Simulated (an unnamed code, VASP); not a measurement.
# One calculation of CdS, two programs

File POSCAR:

```
CdS
1.0
    0.0000000000      2.9121733540      2.9121733540
    2.9121733540      0.0000000000      2.9121733540
    2.9121733540      2.9121733540      0.0000000000
Cd S
1 1
Direct
    0.0000000000      0.0000000000      0.0000000000
    0.7500000000      0.7500000000      0.7500000000
```

File INCAR.step1:

```
SYSTEM = CdS
PREC     = Accurate       ! precision mode
ENCUT    = 520            ! plane-wave cutoff, eV
EDIFF    = 1E-5           ! SCF threshold, eV
ISMEAR   = 0              ! smearing method
SIGMA    = 0.01           ! smearing width, eV
LREAL    = .FALSE.        ! projectors in reciprocal space
LASPH    = .TRUE.         ! aspherical terms in the spheres
NELM     = 100            ! most SCF steps
ALGO     = Normal         ! electronic algorithm
ISIF     = 2              ! what is computed and relaxed
LWAVE    = .TRUE.         ! write WAVECAR
GGA      = PE             ! functional
NBANDS   = 16             ! bands
```

The input INCAR.step2:

```
SYSTEM = CdS
PREC     = Accurate       ! precision mode
ENCUT    = 520            ! plane-wave cutoff, eV
EDIFF    = 1E-6           ! SCF threshold, eV
ISMEAR   = 0              ! smearing method
SIGMA    = 0.01           ! smearing width, eV
LREAL    = .FALSE.        ! projectors in reciprocal space
LASPH    = .TRUE.         ! aspherical terms in the spheres
NELM     = 100            ! most SCF steps
ALGO     = Normal         ! electronic algorithm
ISIF     = 2              ! what is computed and relaxed
LWAVE    = .FALSE.        ! write WAVECAR
LCHARG   = .TRUE.         ! write CHGCAR
GGA      = PE             ! functional
LHFCALC  = .TRUE.         ! exact exchange
HFSCREEN = 0.2079         ! screening, 1/A
PRECFOCK = Normal       
LELF     = .TRUE.         ! ELF
LVHAR    = .TRUE.       
ISTART   = 1            
NBANDS   = 16             ! bands
```

File KPOINTS:

```
Automatic mesh
0
G
  6 6 6
  0 0 0
```

Input for the unnamed code:

```yaml
crystal:
  lattice:
    - [0.0, 2.912173354, 2.912173354]
    - [2.912173354, 0.0, 2.912173354]
    - [2.912173354, 2.912173354, 0.0]
  atoms:
    - { symbol: Cd, position: [0.0, 0.0, 0.0] }
    - { symbol: S, position: [0.75, 0.75, 0.75] }
basis:
  ecutwfc: 420
kpoints:
  mp_grid: { grid: [6, 6, 6] }
hamiltonian:
  xc: hse06
  pseudopotentials: { kind: paw, paw: { folder: soft_1 } }
scf:
  occupations: { method: fixed }
output:
  forces: true
  stress: true
  eigenvalues: true
```

Alike in both runs: task single point; functional HSE06; k mesh 6 × 6 × 6; no spin polarisation.

|  | VASP | unnamed code |
| --- | --- | --- |
| version | VASP 6.6.1 | unnamed code |
| potentials or method | VASP PAW PBE potentials, release 64 (Cd, S) | scalar-relativistic, plane waves, PAW |
| plane-wave cutoff (eV) | 520 | 420 |
| occupations | gaussian, width 0.01 eV | fixed |
| valence electrons in the cell | 18 | 26 |

|  | VASP | unnamed code | unnamed code less VASP |
| --- | --- | --- | --- |
| gap on the k mesh at the Fermi level (eV) | 2.18 | 2.17 | -0.007 |
| least direct gap on the mesh (eV) | 2.18 | 2.17 | -0.007 |
| pressure (GPa) | 2.3 | 2.0 | -0.30 |

VASP's potentials hold 18 valence electrons a cell and the unnamed code's 26, so a difference there can come from the potentials and not from the codes. The unnamed code's warnings: stress exchange threshold loose, stress scf threshold loose.

Cost of the runs:

|  | unnamed code | VASP |
| --- | --- | --- |
| wall time | 15 s | not given |
| run on | 4 threads | 1 core |
| processor | AMD EPYC 7R43 (Zen 3) | AMD EPYC 7R43 (Zen 3) |
| launch command | `dft run input.yaml --threads 4 --pin off --max-ram 10240MiB --backend cpu --events-out ev --progress --plain --runs-dir out` | `mpirun -np 1 vasp_std > vasp.out` |

Each run was timed once on a host shared with other jobs, which can slow it. A time includes anything else that the run computed. The unnamed code was a development build. These times show the scale of the cost.
